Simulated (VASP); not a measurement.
Zr3N, 4 atoms in the cell. Symmetry: Pm-3m, No. 221, cubic system. The conventional cell has a = 4.108 Å, b = 4.108 Å, c = 4.108 Å, α = 90.00°, β = 90.00°, γ = 90.00°. Within 3.8 Å of Zr (site symmetry 4/mmm) lie 8 Zr at 2.90 Å and 4 N at 2.90 Å. Within 3.8 Å of N (site symmetry m-3m) lie 12 Zr at 2.90 Å. 

```yaml
Program: VASP 6.6.1
Task: single point
Functional: PBE
Potentials_or_basis: VASP PAW PBE potentials, release 64 (Zr_sv, N)
Cutoff: 520 eV
k_mesh: 12 × 12 × 12
Occupations: gaussian, width 0.1 eV
Spin: no spin polarisation
Dipole_correction: no
Further_INCAR_settings: ALGO = Normal; EDIFF = 1e-07; NBANDS = 28
```

Potentials or basis: VASP PAW PBE potentials, release 64 (Zr_sv, N).

Command:

```sh
$ cat potpaw_PBE.64/Zr_sv/POTCAR potpaw_PBE.64/N/POTCAR > POTCAR
$ mpirun -np 1 vasp_std > vasp.out
```

Hardware: 1 thread of Intel(R) Xeon(R) 6975P-C (Granite Rapids), on a shared host.

**Question.** How long does it take, and how much memory?

**Answer.** Wall time 54 s on 1 thread of Intel(R) Xeon(R) 6975P-C (Granite Rapids), on a shared host, peak memory 0.26 GiB. Counts: scf iterations 16, k points 84.
